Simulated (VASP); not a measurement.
A run of VASP 6.6.1:

The input INCAR:

```
  PREC = Accurate
  ENCUT = 600
  EDIFF = 1E-6
  ISMEAR = 0
  SIGMA = 0.1
  LREAL = False
  LASPH = True
  NELM = 60
  ALGO = Normal
  ISIF = 3
  LWAVE = False
  LCHARG = False
  GGA = PE
  IBRION = 2
  NSW = 90
  EDIFFG = -0.04
```

KPOINTS

```
Automatic mesh
0
Gamma
  6 6 6
```

Contents of POSCAR:

```
Rb4O
1.0
   -5.6100054664      5.6100054664      1.8963150838
    5.6100054664     -5.6100054664      1.8963150838
    5.6100054664      5.6100054664     -1.8963150838
Rb O
4 1
Direct
    0.5000000000      0.7091788540      0.2091788540
    0.7091788540      0.5000000000      0.2091788540
    0.2908211460      0.5000000000      0.7908211460
    0.5000000000      0.2908211460      0.7908211460
    0.0000000000      0.0000000000      0.0000000000
```

Potentials or basis: VASP PAW PBE potentials, release 64 (Rb_sv, O).

Launch:

```sh
$ cat potpaw_PBE.64/Rb_sv/POTCAR potpaw_PBE.64/O/POTCAR > POTCAR
$ mpirun -np 1 vasp_std > vasp.out
```

Hardware: 1 thread of Intel(R) Xeon(R) Platinum 8259CL CPU @ 2.50GHz (Skylake/Cascade Lake) (shared host).

Problem. How long does it take, and how much memory?

Solution. It took 66 min on 1 thread of Intel(R) Xeon(R) Platinum 8259CL CPU @ 2.50GHz (Skylake/Cascade Lake), with other jobs on the host, peak memory 0.86 GiB. Counts: scf iterations 90, k points 30, ion steps 9.
